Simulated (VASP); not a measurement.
Wanted: the native input for a VASP 6.6.1 run.

```yaml
Task: single point
Functional: PBE
Potentials_or_basis: VASP PAW PBE potentials, release 64 (Zn, S)
Cutoff: 500 eV
k_mesh: 10 × 10 × 10
Occupations: gaussian, width 0.02 eV
Spin: no spin polarisation
Dipole_correction: no
Further_INCAR_settings: ALGO = Normal; EDIFF = 1e-06; NBANDS = 16
```

The structure of ZnS lies in POSCAR:

```
ZnS
1.0
    0.0000000000      2.6943033117      2.6943033117
    2.6943033117      0.0000000000      2.6943033117
    2.6943033117      2.6943033117      0.0000000000
Zn S
1 1
Direct
    0.2500000000      0.2500000000      0.2500000000
    0.0000000000      0.0000000000      0.0000000000
```

These files were run (other wordings do the same):

INCAR

```
  PREC = Accurate
  ENCUT = 500
  EDIFF = 1E-6
  ISMEAR = 0
  SIGMA = 0.02
  LREAL = F
  LASPH = T
  NELM = 120
  ALGO = Normal
  ISIF = 2
  LWAVE = F
  LCHARG = F
  GGA = PE
  NBANDS = 16
  GGA_COMPAT = F
```

KPOINTS

```
Automatic mesh
0
Gamma
  10 10 10
```

Potentials or basis: VASP PAW PBE potentials, release 64 (Zn, S).

Run with:

```bash
$ cat potpaw_PBE.64/Zn/POTCAR potpaw_PBE.64/S/POTCAR > POTCAR
$ mpirun -np 1 vasp_std > vasp.out
```

Results of the run:

* Pressure: 2.4 GPa
* Band gap on the k mesh: 2.15 eV

It took 15 s on 1 thread of Intel Xeon 8481C, on a shared host, peak memory 0.17 GiB.
